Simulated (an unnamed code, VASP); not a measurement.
**Two plane-wave programs on La**

The input INCAR:

```
SYSTEM = La
PREC = Accurate ; ENCUT = 520
EDIFF = 1E-6 ; ISMEAR = -1
SIGMA = 0.1 ; LREAL = .FALSE.
LASPH = .TRUE. ; NELM = 60
ALGO = Normal ; ISIF = 2
LWAVE = .FALSE. ; LCHARG = .FALSE.
GGA = RP ; NBANDS = 12
```

Contents of KPOINTS:

```
Automatic mesh
0
G
  12 12 12
  0 0 0
```

The input POSCAR:

```
La
1.0
   -2.1813819361      2.1813819361      2.1813819361
    2.1813819361     -2.1813819361      2.1813819361
    2.1813819361      2.1813819361     -2.1813819361
La
1
Direct
    0.0000000000      0.0000000000      0.0000000000
```

Input for the unnamed code:

```yaml
crystal:
  lattice:
    - [-2.1813819361, 2.1813819361, 2.1813819361]
    - [2.1813819361, -2.1813819361, 2.1813819361]
    - [2.1813819361, 2.1813819361, -2.1813819361]
  atoms:
    - { symbol: La, position: [0.0, 0.0, 0.0] }
hamiltonian:
  xc: rpbe
  pseudopotentials:
    kind: paw
    paw:
      La: "pseudopotentials/La.paw"
basis:
  ecutwfc: 420
  fft_grid_basis: typed
kpoints:
  mp_grid: { grid: [12, 12, 12], shift: [0, 0, 0] }
magnetization:
  spin_polarized: false
scf:
  occupations: { method: fermi_dirac, width: 0.1 }
  lower_state_search: "off"
output:
  stress: true
```

Alike in both runs: task single point; functional RPBE; k mesh 12 × 12 × 12; occupations fermi-dirac, width 0.1 eV; no spin polarisation.

|  | VASP | unnamed code |
| --- | --- | --- |
| version | VASP 6.6.1 | unnamed code |
| potentials or method | VASP PAW PBE potentials, release 64 (La) | plane waves (420 eV) with PAW, scalar-relativistic |
| plane-wave cutoff (eV) | 520 | 420 |
| valence electrons in the cell | 11 | 11 |

|  | VASP | unnamed code | unnamed code less VASP |
| --- | --- | --- | --- |
| pressure (GPa) | -0.9 | -0.9 | 0.00 |

VASP's potentials were made for PBE, not for RPBE. With one functional, cell and mesh, what is left measures potentials, basis and numerics.

Spin-orbit coupling is off throughout.

Cost of the runs:

- unnamed code: 1.1 s of wall time on 2 threads of an Arm Neoverse V1.

Each run was timed once on a host shared with other jobs, which can slow it. A time includes anything else that the run computed. The unnamed code was a development build. These times show the scale of the cost.
